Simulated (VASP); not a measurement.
The system is HfO2, a slab with vacuum.

```
Hf O
1.0
     2.97210    0.00000    0.00000
    -1.48605    2.57391    0.00000
     0.00000    0.00000   29.68409
Hf O
1 2
Direct
  0.33333 0.66667 0.30319
  0.66667 0.33333 0.34281
  0.66667 0.33333 0.26358
```

This cell differs from its parent crystal: strain -4.0%.

Base run:

```yaml
Program: VASP 6.6.1
Functional: r2SCAN
Potentials_or_basis: VASP PAW PBE potentials, release 64 (Hf_pv, O)
Cutoff: 520 eV
k_mesh: 12 × 12 × 1
Occupations: gaussian, width 0.01 eV
Spin: no spin polarisation
```

Its results: band gap on the k mesh 2.70 eV (least direct gap 2.84 eV); largest force 0.175 eV/Å.

Question: The run is repeated on the same cell with these changes: functional from r2SCAN to PBE; occupations from gaussian, width 0.01 eV to fermi-dirac, width 0.02 eV. What comes out?

Answer: Band gap on the k mesh 2.26 eV (least direct gap 2.38 eV); largest force 0.337 eV/Å.

Caveats: spin-orbit coupling is left out, which moves the levels of the heavy elements; the PAW data sets were made with another functional, which shifts forces and pressure a little (at least some runs).

A k mesh can miss the band edges.

Wall times with 3 atoms in the input: PBE single point, 1.9 min; r2SCAN single point, 6.9 min. They ran on one MPI rank of Intel Xeon Platinum 8488C (Sapphire Rapids). Launch command: `mpirun -np 1 vasp_std > vasp.out`. The times give a sense of scale, and aren't a controlled comparison. The hosts were shared with other jobs.
